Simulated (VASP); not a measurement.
Wanted: the native input for a VASP 6.6.1 run.

```
Task                   : single point
Functional             : PBE
Potentials or basis    : VASP PAW PBE potentials, release 64 (Sm_3, H), 4f in core
Cutoff                 : 500 eV
k mesh                 : 4 × 4 × 4
Occupations            : gaussian, width 0.1 eV
Spin                   : no spin polarisation
Dipole correction      : no
Mended                 : yes
Further INCAR settings : ALGO = Normal; EDIFF = 1e-06; NBANDS = 15
```

The structure of SmH3 lies in POSCAR:

```
SmH3
1.0
    3.7547954100      0.0000000000      0.0000000000
    0.0000000000      3.7547954100      0.0000000000
    0.0000000000      0.0000000000      3.7547954100
Sm H
1 3
Direct
    0.0000000000      0.0000000000      0.0000000000
    0.0000000000      0.5000000000      0.5000000000
    0.5000000000      0.0000000000      0.5000000000
    0.5000000000      0.5000000000      0.0000000000
```

The cell was built from a structure type or drawn by symmetry, and may not be a known phase.

One way to write it, as run:

INCAR

```
PREC = Accurate
ENCUT = 500
EDIFF = 1E-6
ISMEAR = 0
SIGMA = 0.1
LREAL = False
LASPH = True
NELM = 200
ALGO = Normal
ISIF = 2
LWAVE = False
LCHARG = False
GGA = PE
NBANDS = 15
GGA_COMPAT = False
LMAXMIX = 6
```

KPOINTS

```
regular mesh
0
Gamma
  4 4 4
```

Potentials or basis: VASP PAW PBE potentials, release 64 (Sm_3, H), 4f in core.

Run with:

```sh
$ cat potpaw_PBE.64/Sm_3/POTCAR potpaw_PBE.64/H/POTCAR > POTCAR
$ mpirun -np 1 vasp_std > vasp.out
```

It gave:

```json
{
  "Pressure": "-13.5 GPa",
  "Band gap on the k mesh": "zero (bands 7 and 8 overlap by 0.12 eV)"
}
```

Caveat: the k points lie up to 0.42 Å⁻¹ apart; spin-orbit coupling is left out, which moves the levels of the heavy elements; the 4f electrons are frozen in the core, so they carry no moment and show no levels.

Wall time 5.5 s on 1 thread of AMD EPYC 9R45 96-Core Processor (Zen 5) (shared host), peak memory 0.13 GiB.
